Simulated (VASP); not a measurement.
Fe, 4 atoms in the cell. It takes space group P6_3/mmc (No. 194, hexagonal). Conventional cell: a = 2.347 Å, b = 2.347 Å, c = 3.797 Å, α = 90.00°, β = 90.00°, γ = 120.00°. Within 3.1 Å of Fe (site symmetry -6m2) lie 12 Fe at 2.33 to 2.35 Å. This isn't the form of Fe at room conditions, which is bcc.

| Property | Result |
| --- | --- |
| Program | VASP 6.6.1 |
| Task | single point |
| Functional | PBEsol |
| Potentials or basis | VASP PAW PBE potentials, release 64 (Fe) |
| Cutoff | 600 eV |
| k mesh | 12 × 12 × 12 |
| Occupations | fermi-dirac, width 0.1 eV |
| Spin | no spin polarisation |
| Dipole correction | no |
| Further INCAR settings | ALGO = Normal; EDIFF = 1e-06; NBANDS = 24 |

Potentials or basis: VASP PAW PBE potentials, release 64 (Fe).

Launch:

```sh
$ cat potpaw_PBE.64/Fe/POTCAR > POTCAR
$ mpirun -np 1 vasp_std > vasp.out
```

Hardware: 1 thread of Oxide Virtual Turin-like Processor, on a shared host.

Q: How long does it take, and how much memory?

A: Wall time 5.8 min on 1 thread of Oxide Virtual Turin-like Processor, on a shared host, peak memory 0.31 GiB. Counts: scf iterations 13, k points 280.
